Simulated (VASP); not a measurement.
SnC3: single point with PBE

Crystal: SnC3.

```
CELL_PARAMETERS angstrom
2.97889 0.00000 0.00000
0.00000 2.97889 0.00000
0.00000 0.00000 4.64352
ATOMIC_POSITIONS crystal
C 0.50000 0.00000 0.82036
C 0.50000 0.50000 0.00000
C 0.00000 0.50000 0.17964
Sn 0.00000 0.00000 0.50000
```

```
Program                : VASP 6.6.1
Task                   : single point
Functional             : PBE
Potentials or basis    : VASP PAW PBE potentials, release 64 (C, Sn_d)
Cutoff                 : 600 eV
k mesh                 : 6 × 6 × 4
Occupations            : gaussian, width 0.01 eV
Spin                   : no spin polarisation
Dipole correction      : no
Further INCAR settings : ALGO = Normal; EDIFF = 1e-06; NBANDS = 21
```

```
Pressure               : 2.5 GPa
Largest force          : 0.327 eV/Å
Band gap on the k mesh : 0.33 eV (least direct gap 0.61 eV)
```

Forces on the atoms (eV/Å):
```
C    0.000  0.000  0.327
C    0.000  0.000  0.000
C    0.000  0.000 -0.327
Sn   0.000  0.000  0.000
```

Stress tensor (GPa, compression positive):
```
2.29 0.00 0.00
0.00 2.29 0.00
0.00 0.00 2.94
```

Levels at points of the mesh, in eV from the valence-band top:
```
           k point  band 10  band 11  band 12  band 13  band 14  band 15  band 16  band 17
(0.00, 0.00, 0.00)    -6.23    -1.59     0.00     0.00     0.61     0.98     2.72     4.80
(0.50, 0.00, 0.00)    -6.82    -6.46    -5.18    -0.72     1.93     3.18     4.10     6.11
(0.50, 0.50, 0.00)    -6.73    -5.54    -5.54    -3.62     0.68     0.68     2.06     2.34
(0.00, 0.00, 0.50)    -5.92    -5.59    -1.16    -1.16     0.56     1.86     4.05     4.96
(0.50, 0.00, 0.50)    -5.18    -3.45    -2.86    -0.54     0.33     2.36     2.83     5.86
(0.50, 0.50, 0.50)    -6.67    -6.67    -6.62    -6.16     3.66     3.66     4.85     5.93
```

It took 35 s on 1 thread of Intel Xeon 8481C, with other jobs on the host, peak memory 0.17 GiB.

Caveat: spin-orbit coupling is left out, which moves the levels of the heavy elements. A k mesh can miss the band edges.
